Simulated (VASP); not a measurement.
# CdTe in VASP: notebook

Runs on CdTe. Level: PBE+D3(BJ). Tasks: single point.

Program: VASP 6.6.1. These are calculated values, not measurements. Logs are shortened: lines on timing, memory, paths and dates and some standing lists are left out, and cuts for length are marked.

### Step 1. The cell of the first run

The cell holds a slab with vacuum, 4 atoms: a = 4.680 Å, b = 4.680 Å, c = 18.560 Å, α = 90.00°, β = 90.00°, γ = 120.00°.

### Step 2. Single point, PBE+D3(BJ)

Input file INCAR:

```
PREC     = Accurate       # precision mode
ENCUT    = 400            # plane-wave cutoff, eV
EDIFF    = 1E-6           # SCF threshold, eV
ISMEAR   = 0              # smearing method
SIGMA    = 0.05           # smearing width, eV
LREAL    = F              # projectors in reciprocal space
LASPH    = T              # aspherical terms in the spheres
NELM     = 120            # most SCF steps
ALGO     = Normal         # electronic algorithm
ISIF     = 2              # what is computed and relaxed
LWAVE    = F              # write WAVECAR
LCHARG   = F              # write CHGCAR
LDIPOL   = T            
IDIPOL   = 3            
DIPOL    = 0.5 0.5 0.390
GGA      = PE             # functional
IVDW     = 12             # dispersion correction
NBANDS   = 26             # bands
GGA_COMPAT= F            
NELMDL   = -8
```

Input file KPOINTS:

```
regular mesh
0
Gamma
  6 6 1
```

Input file POSCAR:

```
CdTe
1.0
    4.6795460501      0.0000000000      0.0000000000
   -2.3397730250      4.0526057576      0.0000000000
    0.0000000000      0.0000000000     18.5599064158
Cd Te
2 2
Direct
    0.3333333333      0.6666666667      0.2710117764
    0.6666666667      0.3333333333      0.5366355946
    0.6666666667      0.3333333333      0.2424581191
    0.3333333333      0.6666666667      0.5080819373
```

Potentials or basis: VASP PAW PBE potentials, release 64 (Cd, Te).

Launch:

```bash
$ cat potpaw_PBE.64/Cd/POTCAR potpaw_PBE.64/Te/POTCAR > POTCAR
$ mpirun -np 1 vasp_std > vasp.out
```

OUTCAR:

```text
PREC = Accurate
   ENCUT = 400
   EDIFF = 1E-6
   ISMEAR = 0
   LREAL = F
   LASPH = T
   NELM = 120
   ISIF = 2
   GGA = PE
   IVDW = 12
   NELMDL = -8
 IVDW          = 12

 ion  position               nearest neighbor table
   1  0.333  0.667  0.271-   3 2.75   3 2.75   3 2.75
   2  0.667  0.333  0.537-   4 2.75   4 2.75   4 2.75
   3  0.667  0.333  0.242-   1 2.75   1 2.75   1 2.75
   4  0.333  0.667  0.508-   2 2.75   2 2.75   2 2.75

  LATTYP: Found a hexagonal cell.
 ALAT       =     4.6795460501
 C/A-ratio  =     3.9661766798

  Lattice vectors:

 A1 = (   4.6795460501,   0.0000000000,   0.0000000000)
 A2 = (  -2.3397730250,   4.0526057576,   0.0000000000)
 A3 = (   0.0000000000,   0.0000000000,  18.5599064158)

Analysis of symmetry for initial positions (statically):
=====================================================================
 Subroutine PRICEL returns:
 Original cell was already a primitive cell.

 Routine SETGRP: Setting up the symmetry group for a
 hexagonal supercell.

 Subroutine GETGRP returns: Found  6 space group operations
 (whereof  6 operations were pure point group operations)
 out of a pool of 24 trial point group operations.

The static configuration has the point symmetry C_3v.

Analysis of symmetry for dynamics (positions and initial velocities):
=====================================================================
 Subroutine PRICEL returns:
 Original cell was already a primitive cell.

 Routine SETGRP: Setting up the symmetry group for a
 hexagonal supercell.

 Subroutine GETGRP returns: Found  6 space group operations
 (whereof  6 operations were pure point group operations)
 out of a pool of 24 trial point group operations.

The dynamic configuration has the point symmetry C_3v.

 Subroutine INISYM returns: Found  6 space group operations
 (whereof  6 operations are pure point group operations),
 and found     1 'primitive' translations

----------------------------------------------------------------------------------------

                                     Primitive cell

  volume of cell :     351.9767

  direct lattice vectors                    reciprocal lattice vectors
     4.679546050  0.000000000  0.000000000     0.213695942  0.123377409  0.000000000
    -2.339773025  4.052605758  0.000000000     0.000000000  0.246754819  0.000000000
     0.000000000  0.000000000 18.559906416     0.000000000  0.000000000  0.053879582

  length of vectors
     4.679546050  4.679546050 18.559906416     0.246754819  0.246754819  0.053879582

  position of ions in fractional coordinates (direct lattice)
     0.333333333  0.666666667  0.271011776
     0.666666667  0.333333333  0.536635595
     0.666666667  0.333333333  0.242458119
     0.333333333  0.666666667  0.508081937

  ion indices of the primitive-cell ions
   primitive index   ion index
                 1           1
                 2           2
                 3           3
                 4           4

----------------------------------------------------------------------------------------

 KPOINTS: regular mesh

Automatic generation of k-mesh.
 Grid dimensions read from file:
 generate k-points for:    6    6    1

 Generating k-lattice:

  Cartesian coordinates                     Fractional coordinates (reciprocal lattice)
     0.035615990  0.020562902  0.000000000     0.166666667  0.000000000  0.000000000
     0.000000000  0.041125803  0.000000000     0.000000000  0.166666667  0.000000000
     0.000000000  0.000000000  0.053879582     0.000000000  0.000000000  1.000000000

  Length of vectors
     0.041125803  0.041125803  0.053879582

  Shift w.r.t. Gamma in fractional coordinates (k-lattice)
     0.000000000  0.000000000  0.000000000

 Subroutine IBZKPT returns following result:
 ===========================================

 Found      7 irreducible k-points:

 Following reciprocal coordinates:
            Coordinates               Weight
  0.000000  0.000000  0.000000      1.000000
  0.166667  0.000000  0.000000      6.000000
  0.333333 -0.000000  0.000000      6.000000
  0.500000 -0.000000  0.000000      3.000000
  0.166667  0.166667  0.000000      6.000000
  0.333333  0.166667  0.000000     12.000000
  0.333333  0.333333  0.000000      2.000000
   k-points           NKPTS =      7   k-points in BZ     NKDIM =      7   number of bands    NBANDS=     26
   number of dos      NEDOS =    301   number of ions     NIONS =      4
   total plane-waves  NPLWV = 129024
   dimension x,y,z NGX =    32 NGY =   32 NGZ =  126
   dimension x,y,z NGXF=    64 NGYF=   64 NGZF=  252
   ions per type =               2   2
   NGX,Y,Z   is equivalent  to a cutoff of  11.37, 11.37, 11.29 a.u.
   NGXF,Y,Z  is equivalent  to a cutoff of  22.74, 22.74, 22.57 a.u.
 SYSTEM =  unknown system
   PREC   = accura    normal or accurate (medium, high low for compatibility)
   ISTART =      0    job   : 0-new  1-cont  2-samecut
   ICHARG =      2    charge: 1-file 2-atom 10-const
   ISPIN  =      1    spin polarized calculation?
   LNONCOLLINEAR =      F non collinear calculations
   LSORBIT =      F    spin-orbit coupling
   LASPH  =      T    aspherical Exc in radial PAW
   ENCUT  =  400.0 eV  29.40 Ry    5.42 a.u.   7.63  7.63 30.27*2*pi/ulx,y,z
   NELM   =    120;   NELMIN=  2; NELMDL= -8     # of ELM steps
   EDIFF  = 0.1E-05   stopping-criterion for ELM
   LREAL  =      F    real-space projection
   EDIFFG = 0.1E-04   stopping-criterion for IOM
   NSW    =      0    number of steps for IOM
   IBRION =     -1    ionic relax: 0-MD 1-quasi-New 2-CG
   NFREE  =      0    steps in history (QN), initial steepest desc. (CG)
   ISIF   =      2    stress and relaxation
   ISYM   =      2    0-nonsym 1-usesym 2-fastsym
   POTIM  = 0.5000    time-step for ionic-motion
   TEBEG  =    0.0;   TEEND  =   0.0 temperature during run
   PSTRESS=    0.0 pullay stress
   NELECT =      36.0000    total number of electrons
   NUPDOWN=      -1.0000    fix difference up-down
   EMIN   =  10.00;   EMAX   =-10.00  energy-range for DOS
   EFERMI =   0.00;   METHOD = LEGACY
   ISMEAR =     0;   SIGMA  =   0.05  broadening in eV -4-tet -1-fermi 0-gaus
   EFERMI_NEDOS =   21; number of points for ismear=-14 and -15
   IALGO  =     38    algorithm
   IMIX   =      4    mixing-type and parameters
     AMIX     =   0.40;   BMIX     =  1.00
     AMIX_MAG =   1.60;   BMIX_MAG =  1.00
  volume/ion in A,a.u.               =      87.99       593.81
  Fermi-wavevector in a.u.,A,eV,Ry     =   0.765604  1.446782  7.975055  0.586150
  Thomas-Fermi vector in A             =   1.865761
   LORBIT       =      0    0 simple, 1 ext, 2 COOP (PROOUT), +10 PAW based schemes
   GGA     = PE    functional components
   LHFCALC =     F    Hartree Fock is set to
   AEXX    =    0.0000 exact exchange contribution
   IVDW    =    12    specifies the selected vdW correction
   LEPSILON=     F    determine dielectric tensor
   LRPA    =     F    only Hartree local field effects (RPA)
 non-spin polarized calculation
 Gauss-broadening in eV      SIGMA  =   0.05
  energy-cutoff  :      400.00
  volume of cell :      351.98
 maximum number of plane-waves:      6421
 NGX is ok and might be reduce to    32
   NGX = 15   NGY = 15   NGZ = 61

 number of electron      36.0000005 magnetization

 dipolmoment           0.000000      0.000000     -0.176680 electrons x Angstroem

 Free energy of the ion-electron system (eV)
  ---------------------------------------------------
  ext. energy  EPLUGINS =         0.00000000
  ---------------------------------------------------
  free energy    TOTEN  =        -8.65792824 eV

  energy without entropy =       -8.65792824  energy(sigma->0) =       -8.65792824

 E-fermi :  -1.8877     XC(G=0):  -4.1468

 val. band max:       -2.0914191904   @ k =   0.0000   0.0000   0.0000
 cond. band min:      -1.6870256177   @ k =   0.0000   0.0000   0.0000
 fundamental gap:      0.4043935727
 Fermi energy:        -1.8876832758

 k-point     1 :       0.0000    0.0000    0.0000
  band No.  band energies     occupation
      1     -13.3806      2.00000
      2     -12.4561      2.00000
      3     -11.0253      2.00000
      4     -11.0253      2.00000
      5     -10.7614      2.00000
      6     -10.7614      2.00000
[... 18 lines left out ...]
     25       2.7259      0.00000
     26       3.2786      0.00000

 k-point     2 :       0.1667    0.0000    0.0000
  band No.  band energies     occupation
      1     -13.3095      2.00000
      2     -12.3848      2.00000
      3     -10.9952      2.00000
      4     -10.9918      2.00000
      5     -10.7736      2.00000
      6     -10.7618      2.00000
[... 18 lines left out ...]
     25       3.0610      0.00000
     26       3.1226      0.00000

 k-point     3 :       0.3333   -0.0000    0.0000
  band No.  band energies     occupation
      1     -13.1693      2.00000
      2     -12.2445      2.00000
      3     -10.9344      2.00000
      4     -10.9080      2.00000
      5     -10.7921      2.00000
      6     -10.7604      2.00000
[... 18 lines left out ...]
     25       3.8776      0.00000
     26       4.2298      0.00000

 k-point     4 :       0.5000   -0.0000    0.0000
  band No.  band energies     occupation
      1     -13.1015      2.00000
      2     -12.1766      2.00000
      3     -10.9047      2.00000
      4     -10.8679      2.00000
      5     -10.7942      2.00000
      6     -10.7576      2.00000
[... 18 lines left out ...]
     25       4.6171      0.00000
     26       4.7818      0.00000

 k-point     5 :       0.1667    0.1667    0.0000
  band No.  band energies     occupation
      1     -13.2040      2.00000
      2     -12.2792      2.00000
      3     -10.9596      2.00000
      4     -10.9221      2.00000
      5     -10.7881      2.00000
      6     -10.7624      2.00000
[... 18 lines left out ...]
     25       3.1013      0.00000
     26       3.9037      0.00000

 k-point     6 :       0.3333    0.1667    0.0000
  band No.  band energies     occupation
      1     -13.1016      2.00000
      2     -12.1768      2.00000
      3     -10.9106      2.00000
      4     -10.8680      2.00000
      5     -10.7962      2.00000
      6     -10.7639      2.00000
[... 18 lines left out ...]
     25       3.9173      0.00000
     26       4.3296      0.00000

 k-point     7 :       0.3333    0.3333    0.0000
  band No.  band energies     occupation
      1     -13.0687      2.00000
      2     -12.1438      2.00000
      3     -10.8894      2.00000
      4     -10.8620      2.00000
      5     -10.7959      2.00000
      6     -10.7740      2.00000
[... 18 lines left out ...]
     25       3.7673      0.00000
     26       4.4148      0.00000

------------------------ aborting loop because EDIFF is reached ----------------------------------------

 vacuum level on the upper side and lower side of the slab       (xc-potential included)        -1.002         0.612

 Edisp (eV)   -0.75768

 E8    (eV) :    -0.3470

  FORCE on cell =-STRESS in cart. coord.  units (eV):
  Direction    XX          YY          ZZ          XY          YZ          ZX
  --------------------------------------------------------------------------------------
  -------------------------------------------------------------------------------------
  Total      -0.16533    -0.16533    -1.03081    -0.00000     0.00000    -0.00000
  in kB      -0.75258    -0.75258    -4.69221    -0.00000     0.00000    -0.00000
  external pressure =       -2.07 kB  Pullay stress =        0.00 kB

 VOLUME and BASIS-vectors are now :
 -----------------------------------------------------------------------------
  energy-cutoff  :      400.00
  volume of cell :      351.98
      direct lattice vectors                 reciprocal lattice vectors
     4.679546050  0.000000000  0.000000000     0.213695942  0.123377409  0.000000000
    -2.339773025  4.052605758  0.000000000     0.000000000  0.246754819  0.000000000
     0.000000000  0.000000000 18.559906416     0.000000000  0.000000000  0.053879582

 POSITION                                       TOTAL-FORCE (eV/Angst)
 -----------------------------------------------------------------------------------
     -0.00000      2.70174      5.02995        -0.000000      0.000000      0.133632
      2.33977      1.35087      9.95991         0.000000     -0.000000     -0.052339
      2.33977      1.35087      4.50000         0.000000      0.000000      0.028651
     -0.00000      2.70174      9.42995        -0.000000      0.000000     -0.109944
 -----------------------------------------------------------------------------------
    total drift:                                0.000000      0.000000      0.001289

  FREE ENERGIE OF THE ION-ELECTRON SYSTEM (eV)
  ---------------------------------------------------
  free  energy   TOTEN  =        -9.4156109722 eV

  energy  without entropy=       -9.4156109720  energy(sigma->0) =       -9.41561097

 vacuum level on the upper side and lower side of the slab         1.832         3.512
```

Run time: 69 s. Hardware: 1 thread of Intel Xeon 8481C, shared host; peak memory 0.36 GiB.

Results:

```
Free energy                : -9.4156 eV
Largest force              : 0.134 eV/Å
Band gap on the k mesh     : 0.40 eV
Dispersion energy per atom : -0.189 eV
```

Forces on the atoms (eV/Å):
```
Cd   0.000  0.000  0.134
Cd   0.000  0.000 -0.052
Te   0.000  0.000  0.029
Te   0.000  0.000 -0.110
```

Levels at points of the mesh, in eV from the valence-band top:
```csv
k point,band 16,band 17,band 18,band 19,band 20,band 21
"(0.00, 0.00, 0.00)",-0.92,0.00,0.00,0.40,1.29,3.17
"(0.50, 0.00, 0.00)",-1.32,-1.08,-0.34,1.62,2.58,2.69
```

Caveat: semilocal functionals underestimate gaps, and a narrow one can read as zero; spin-orbit coupling is left out, which moves the levels of the heavy elements.

(Part 1 of 2 ends here.)
